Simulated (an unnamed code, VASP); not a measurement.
**GeI: VASP beside the unnamed code**

INCAR

```
ALGO = Normal
EDIFF = 1E-6
EDIFFG = -0.01
ENCUT = 600
GGA = PE
IBRION = 2
ISIF = 3
ISMEAR = 0
LASPH = T
LCHARG = F
LREAL = F
LWAVE = F
NELM = 100
NSW = 100
PREC = Accurate
SIGMA = 0.1
```

KPOINTS

```
k-points
0
Gamma
  16 16 16
```

The input POSCAR:

```
GeI
1.0
    0.0000000000      3.1274409165      3.1274409165
    3.1274409165      0.0000000000      3.1274409165
    3.1274409165      3.1274409165      0.0000000000
Ge I
1 1
Direct
    0.0000000000      0.0000000000      0.0000000000
    0.5000000000      0.5000000000      0.5000000000
```

Input for the unnamed code:

```yaml
crystal:
  lattice:
    - [0.0, 3.1274409165, 3.1274409165]
    - [3.1274409165, 0.0, 3.1274409165]
    - [3.1274409165, 3.1274409165, 0.0]
  atoms:
    - { symbol: Ge, position: [0.0, 0.0, 0.0] }
    - { symbol: I, position: [0.5, 0.5, 0.5] }
basis:
  ecutwfc: 420
kpoints:
  mp_grid: { grid: [16, 16, 16] }
hamiltonian:
  xc: pbe
scf:
  occupations: { method: gaussian, width: 0.1 }
output:
  forces: true
  stress: true
  eigenvalues: true
relax:
  adjacent_minimum: "off"
  f_tol: 0.01
  max_steps: 80
  cell: { stress_tol: 0.05 }
```

Alike in both runs: task relaxation of cell and atoms; functional PBE; k mesh 16 × 16 × 16; occupations gaussian, width 0.1 eV; no spin polarisation.

|  | VASP | unnamed code |
| --- | --- | --- |
| version | VASP 6.6.1 | unnamed code |
| potentials or method | VASP PAW PBE potentials, release 64 (Ge_d, I) | scalar-relativistic, plane waves, PAW |
| plane-wave cutoff (eV) | 600 | 420 |
| valence electrons in the cell | 21 | 31 |

The unnamed code gave:

```
gap on the k mesh at the Fermi level, each at its own relaxed structure (eV)  : none
relaxed volume (Å³/atom)                                                      : 31.37
relaxed length of the cell vector where the two differ most in proportion (Å) : 4.460
```

Q: Which values does VASP return?

A: gap on the k mesh at the Fermi level, each at its own relaxed structure (eV): none; relaxed volume (Å³/atom): 31.27; relaxed length of the cell vector where the two differ most in proportion (Å): 4.456.

A gap of «none» marks a metal or a gap that the smearing closes. VASP's potentials hold 21 valence electrons a cell and the unnamed code's 31, so a difference there can come from the potentials and not from the codes.

Neither program's run includes spin-orbit coupling.

Cost of the runs:

|  | VASP | unnamed code |
| --- | --- | --- |
| wall time | not given | 22 s |
| run on | 1 core | 1 thread |
| processor | Intel Xeon 8259CL | Intel Xeon 6975P-C (Granite Rapids) |
| launch command | `mpirun -np 1 vasp_std > vasp.out` | `dft run input.yaml --threads 1 --pin off --max-ram 2560MiB --backend cpu --events-out ev --progress --plain --runs-dir out` |

Each run was timed once on a host shared with other jobs, which can slow it. The unnamed code's time covers its whole relaxation, of 4 steps. The unnamed code was a development build.
